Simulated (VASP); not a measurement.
Cr: relaxation of cell and atoms with PBE

Cr:

```
CELL_PARAMETERS angstrom
-1.42447 1.42447 1.42447
1.42447 -1.42447 1.42447
1.42447 1.42447 -1.42447
ATOMIC_POSITIONS crystal
Cr 0.00000 0.00000 0.00000
```

```json
{"Program": "VASP 6.6.1", "Task": "relaxation of cell and atoms", "Functional": "PBE", "Potentials or basis": "VASP PAW PBE potentials, release 64 (Cr_pv)", "Cutoff": "500 eV", "k mesh": "20 × 20 × 20", "Occupations": "gaussian, width 0.1 eV", "Spin": "no spin polarisation", "Dipole correction": "no", "Further INCAR settings": "ALGO = Normal; EDIFF = 1e-07; IBRION = 2; EDIFFG = -0.002; NSW = 100; ISIF = 3"}
```

```yaml
Relaxed_volume: 11.52 Å³/atom
Relaxed_cell: a = 2.464 Å, b = 2.464 Å, c = 2.464 Å, α = 109.47°, β = 109.47°, γ = 109.47°
Space_group_after_relaxing_to_0.1_Å: Im-3m (No. 229)
Energy_gained_by_relaxing: 0.1 meV/atom
Ionic_steps: 3
Pressure_after_relaxing: 0.0 GPa
Band_gap_on_the_k_mesh: zero (bands 6 and 7 overlap by 3.37 eV)
```

The path:
| step | energy change (eV) | largest force (eV/Å) | pressure (GPa) | volume (Å³) |
| --- | --- | --- | --- | --- |
| 1 | 0.0000 | 0.0000 | -0.97 | 11.56 |
| 2 | 0.0003 | 0.0000 | 1.73 | 11.44 |
| 3 | -0.0001 | 0.0000 | 0.01 | 11.52 |

Final structure:
```
Cr
1.0
    -1.42273    1.42273    1.42273
     1.42273   -1.42273    1.42273
     1.42273    1.42273   -1.42273
Cr
1
Cartesian
  0.0000 0.0000 0.0000
```

Levels at points of the mesh, in eV from the Fermi level:
| k point | band 3 | band 4 | band 5 | band 6 | band 7 | band 8 | band 9 | band 10 |
| --- | --- | --- | --- | --- | --- | --- | --- | --- |
| (0.00, 0.00, 0.00) | -42.74 | -7.89 | -0.93 | -0.93 | -0.93 | 1.13 | 1.13 | 7.09 |
| (0.50, 0.00, 0.00) | -42.75 | -4.46 | -2.48 | 1.10 | 1.13 | 1.47 | 2.83 | 7.09 |
| (0.50, 0.50, 0.50) | -43.37 | -4.35 | -4.35 | 2.43 | 2.43 | 2.43 | 7.09 | 10.62 |

Run time: 40 s on 1 thread of Intel(R) Xeon(R) Processor (Emerald Rapids), with other jobs on the host, peak memory 0.15 GiB.

Caveat: the run has no spin polarisation. Spin polarisation is off, so any magnetic state and its effect on volume and gap are missing.
